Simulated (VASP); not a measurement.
Input of a VASP 6.6.1 run:

The input INCAR:

```
PREC     = Accurate       # precision mode
ENCUT    = 520            # plane-wave cutoff, eV
EDIFF    = 1E-6           # SCF threshold, eV
ISMEAR   = -1             # smearing method
SIGMA    = 0.01           # smearing width, eV
LREAL    = Auto         
LASPH    = True           # aspherical terms in the spheres
NELM     = 200            # most SCF steps
ALGO     = Normal         # electronic algorithm
ISIF     = 2              # what is computed and relaxed
LWAVE    = False          # write WAVECAR
LCHARG   = True           # write CHGCAR
ISPIN    = 2              # spin polarisation
MAGMOM   = 0.026 0.026 0.026 0.026 0.026 0.026 0.026 0.026 0.026 0.026 0.026 0.026 0.026 0.026 0.026 0.026 0.026 0.026 0.026 0.026 0.026 0.026 0.026 0.026 0.026 0.026 0.026 0.026 0.026 0.026 0.026 0.026 0.026 0.026 0.026 0.026 0.026 0.026 0.026 # initial moments
LORBIT   = 11             # projections on sites
NUPDOWN  = 1.0            # fixed moment
LMAXMIX  = 4              # l up to which the mixer works
GGA      = PE             # functional
LELF     = True           # ELF
LVHAR    = True         
NBANDS   = 183            # bands
NELECT   = 311.0        
GGA_COMPAT= False
```

KPOINTS

```
regular mesh
0
Gamma
  1 1 1
```

Contents of POSCAR:

```
Sr8Ti7O24
1.0
    7.8730892700      0.0000000000      0.0000000000
    0.0000000000      7.8730892700      0.0000000000
    0.0000000000      0.0000000000      7.8730892700
Sr Ti O
8 7 24
Direct
    0.0185012509      0.0290113566     -0.0428032743
    0.0145129816     -0.0144212768      0.5118128173
    0.0060948121      0.4988677081     -0.0155606009
   -0.0063823740      0.4901227292      0.4917779879
    0.4750270030      0.0079191278     -0.0266086148
    0.4836374731     -0.0087697469      0.5095025424
    0.4966102715      0.4478827661     -0.0049890200
    0.4906320591      0.4690170368      0.5015808744
    0.2331241190      0.2351342575      0.2550169230
    0.2443636715      0.7302363536      0.7316551105
    0.2395146219      0.7420370581      0.2368408303
    0.7466118824      0.2202810029      0.2438697104
    0.7538878065      0.2354163577      0.7269329489
    0.7368131874      0.7468366988      0.2237068500
    0.7364262999      0.7340535337      0.7373952969
    0.2412303398      0.0049792399      0.3006241793
    0.2661210775      0.2250455875      0.0265111944
   -0.0017578868      0.2853036366      0.2339085633
    0.2388068947     -0.0198845707      0.7292775178
    0.2339114847      0.2982617013      0.4872849613
   -0.0149697274      0.2870395499      0.7633811575
    0.2864122230      0.5132154433      0.2236491852
    0.2256354449      0.7951848106      0.0135795488
    0.0132030765      0.7371734018      0.2933820411
    0.2768143387      0.5204904783      0.8065315637
    0.2964038537      0.7175793143      0.5037251407
    0.0050416042      0.7245133142      0.7258664044
    0.7830616152      0.0028897170      0.3009614039
    0.7411446511      0.2210705278      0.0099128814
    0.5106779388      0.2405345519      0.2721772771
    0.7848511287      0.0019668264      0.7283990824
    0.7632528724      0.2921160832      0.4977984963
    0.5205900580      0.2310409469      0.7378712219
    0.7339138173      0.5167409971      0.2250305997
    0.8026390637      0.7916421098      0.0068358173
    0.5101128493      0.7997629373      0.2278460130
    0.7308323077      0.5076834344      0.7943232682
    0.7286754669      0.7259911331      0.5082184214
    0.5130612472      0.7812486038      0.7802779556
```

Potentials or basis: VASP PAW PBE potentials, release 64 (Sr_sv, Ti_sv, O).

Launch:

```bash
$ cat potpaw_PBE.64/Sr_sv/POTCAR potpaw_PBE.64/Ti_sv/POTCAR potpaw_PBE.64/O/POTCAR > POTCAR
$ mpirun -np 1 vasp_gam > vasp.out
```

(1) Predict the largest force.

Results:

(1) 0.811 eV/Å.

Caveat: the k points lie up to 0.80 Å⁻¹ apart; the cell carries a net charge on a neutralising background, which shifts energy and pressure; the total moment is fixed, so each spin has its own Fermi level and the state may be an excited one.

Cost: the PBE single point behind this (39 atoms in its input) took 7.9 min of wall time on one MPI rank of Intel Xeon Platinum 8375C (Ice Lake). The host was shared with other jobs, which can slow a run.
